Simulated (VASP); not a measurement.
The system is Mg2ZnP2.

```
Mg Zn P
1.0
     4.01407    0.00000    0.00000
    -2.00703    3.47628    0.00000
     0.00000    0.00000    6.54388
Mg Zn P
2 1 2
Cartesian
  0.0000 2.3175 4.1498
  0.0000 0.0000 6.5064
  2.0070 1.1588 2.3651
  2.0070 1.1588 5.0172
  0.0000 2.3175 1.5931
```

* Program: VASP 6.6.1
* Task: relaxation of cell and atoms
* Functional: BLYP
* Dispersion: D3(BJ)
* Potentials or basis: VASP PAW PBE potentials, release 64 (Mg, Zn, P)
* Cutoff: 600 eV
* k mesh: 6 × 6 × 4
* Occupations: gaussian, width 0.01 eV
* Spin: no spin polarisation

At the start: pressure -3.0 GPa; volume 18.26 Å³/atom.

Question: How do energy, volume and symmetry change on relaxing?

Answer: Over 6 steps the energy falls by 10.2 meV/atom and the volume is 17.40 Å³/atom (-4.7 %); space group P3m1 (No. 156, to 0.1 Å) before and after.

The path:
```
step  energy change (eV)  largest force (eV/Å)  pressure (GPa)  volume (Å³)
   1              0.0000                0.2008           -3.05        91.31
   2             -0.0416                0.2902            0.55        86.80
   3             -0.0421                0.2814            0.20        87.22
   4             -0.0481                0.1542            0.12        87.09
   5             -0.0507                0.0381            0.05        86.94
   6             -0.0509                0.0280           -0.05        87.02
```

Final structure:
```xyz
5
Lattice="3.9566 0.0000 0.0000 -1.9783 3.4265 0.0000 0.0000 0.0000 6.4184" Properties=species:S:1:pos:R:3 pbc="T T T"
Mg    0.0000    2.2843    4.0643
Mg    0.0000    0.0000    6.3795
Zn    1.9783    1.1422    2.3337
P     1.9783    1.1422    4.9552
P     0.0000    2.2843    1.5224
```

Caveat: the PAW data sets were made with another functional, which shifts forces and pressure a little.

The BLYP+D3(BJ) cell relaxation behind this (5 atoms in its input) took 2.2 min of wall time on one MPI rank of Intel Xeon 6975P-C (Granite Rapids). Launch command: `mpirun -np 1 vasp_std > vasp.out`. The host was shared with other jobs.
